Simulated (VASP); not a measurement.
Crystal: TmB3Au.

```
Tm B Au
1.0
     5.85298    0.00000    0.00000
     0.00000    5.85298    0.00000
     0.00000    0.00000    3.75430
Tm B Au
2 6 2
Direct
  0.50000 0.50000 0.50000
  0.00000 0.00000 0.50000
  0.65699 0.65699 0.00000
  0.34301 0.34301 0.00000
  0.34301 0.65699 0.00000
  0.65699 0.34301 0.00000
  0.00000 0.00000 0.00000
  0.50000 0.50000 0.00000
  0.00000 0.50000 0.00000
  0.50000 0.00000 0.00000
```

The cell was generated, and may not be a known phase.

| Quantity | Value |
| --- | --- |
| Program | VASP 6.6.1 |
| Task | relaxation of cell and atoms |
| Functional | PBE |
| Potentials or basis | VASP PAW PBE potentials, release 64 (Tm_3, B, Au), 4f in core |
| Cutoff | 500 eV |
| k mesh | 3 × 3 × 4 |
| Occupations | gaussian, width 0.2 eV |
| Spin | no spin polarisation |

At the start: pressure 62.1 GPa; volume 12.86 Å³/atom.

How do energy, volume and symmetry change on relaxing?

Over 10 steps the energy falls by 1449.8 meV/atom and the volume is 16.51 Å³/atom (+28.4 %); space group P4/mmm (No. 123, to 0.1 Å) before and after.

Step by step:
```csv
step,energy change (eV),largest force (eV/Å),pressure (GPa),volume (Å³)
1,0.0000,12.5393,62.09,128.61
2,-7.3942,0.9485,-17.62,242.24
3,-13.3674,0.3485,-5.87,177.14
4,-13.3780,0.2928,-5.35,176.07
5,-14.4120,0.0956,-0.28,166.85
6,-14.4740,0.0044,-1.82,168.70
7,-14.4734,0.0030,-1.94,168.86
8,-14.4963,0.1174,0.28,164.75
9,-14.4968,0.1026,0.00,165.24
10,-14.4982,0.0707,-0.01,165.11
```

Final structure:
```
Tm B Au
1.0
     5.94979    0.00000    0.00000
     0.00000    5.94979    0.00000
     0.00000    0.00000    4.66417
Tm B Au
2 6 2
Direct
  0.50000 0.50000 0.50000
  0.00000 0.00000 0.50000
  0.69761 0.69761 0.00000
  0.30239 0.30239 0.00000
  0.30239 0.69761 0.00000
  0.69761 0.30239 0.00000
  0.00000 0.00000 0.00000
  0.50000 0.50000 0.00000
  0.00000 0.50000 0.00000
  0.50000 0.00000 0.00000
```

Caveat: the k points lie up to 0.35 Å⁻¹ apart in the final cell, too coarse for converged energies and pressures of a metal; the volume moved by over 15 % at a fixed basis, so the end points are rough; the relaxation stopped at a loose force limit of 0.08 eV/Å, so its end isn't a converged minimum.

The PBE cell relaxation behind this (10 atoms in its input) took 5.1 min on one MPI rank of Intel Xeon Platinum 8559C (Emerald Rapids). Command: `mpirun -np 1 vasp_std > vasp.out`. The host was shared with other jobs.
